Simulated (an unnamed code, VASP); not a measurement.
## One calculation of GaH, two programs

The input INCAR:

```
SYSTEM = GaH
ALGO = Normal
EDIFF = 1E-7
EDIFFG = -0.08
ENCUT = 500
GGA = PE
GGA_COMPAT = .False.
IBRION = 2
ISIF = 3
ISMEAR = 0
LASPH = .True.
LCHARG = .False.
LREAL = .False.
LWAVE = .False.
NELM = 120
NELMIN = 4
NSW = 36
PREC = Accurate
SIGMA = 0.15
```

KPOINTS

```
k-points
0
Gamma
  4 4 4
  0 0 0
```

File POSCAR:

```
GaH
1.0
    3.2732285300      0.0000000000      0.0000000000
    0.0000000000      3.2732285300      0.0000000000
    0.0000000000      0.0000000000      3.2732285300
Ga H
1 1
Direct
    0.5000000000      0.5000000000      0.5000000000
    0.0000000000      0.0000000000      0.0000000000
```

Input for the unnamed code:

```yaml
crystal:
  lattice:
    - [3.27322853, 0.0, 0.0]
    - [0.0, 3.27322853, 0.0]
    - [0.0, 0.0, 3.27322853]
  atoms:
    - { symbol: Ga, position: [0.5, 0.5, 0.5] }
    - { symbol: H, position: [0.0, 0.0, 0.0] }
basis:
  ecutwfc: 420
kpoints:
  mp_grid: { grid: [4, 4, 4] }
hamiltonian:
  xc: pbe
scf:
  occupations: { method: gaussian, width: 0.15 }
  lower_state_search: "off"
output:
  forces: true
  stress: true
  eigenvalues: true
relax:
  adjacent_minimum: "off"
  f_tol: 0.08
  max_steps: 16
  cell: { stress_tol: 0.8 }
```

Change from the starting cell: species swapped into the LiMg type (Pm-3m, No. 221).

Alike in both runs: task relaxation of cell and atoms; functional PBE; k mesh 4 × 4 × 4; occupations gaussian, width 0.15 eV; no spin polarisation.

|  | VASP | unnamed code |
| --- | --- | --- |
| version | VASP 6.6.1 | unnamed code |
| potentials or method | VASP PAW PBE potentials, release 64 (Ga_d, H) | scalar-relativistic, plane waves, PAW |
| plane-wave cutoff (eV) | 500 | 420 |
| valence electrons in the cell | 14 | 14 |

|  | VASP | unnamed code | unnamed code less VASP |
| --- | --- | --- | --- |
| gap on the k mesh at the Fermi level, each at its own relaxed structure (eV) | none | none | - |
| relaxed volume (Å³/atom) | 12.62 | 12.42 | -0.197 |
| relaxed length of the cell vector where the two differ most in proportion (Å) | 2.933 | 2.918 | -0.0153 |

A gap of «none» marks a metal or a gap that the smearing closes.

The k mesh is coarse, so the values compare programs but aren't converged. Noted on VASP's run: the volume moved by over 15 %.

Cost of the runs:

- unnamed code: 2.5 s of wall time on 1 thread of an Arm Neoverse V1, started by `dft run input.yaml --threads 1 --pin off --max-ram 2560MiB --backend cpu --events-out ev --progress --plain --runs-dir out`.

Each time is that of a single run on a host shared with other jobs, which can slow it. The unnamed code's time covers its whole relaxation, of 5 steps. The unnamed code was a development build.
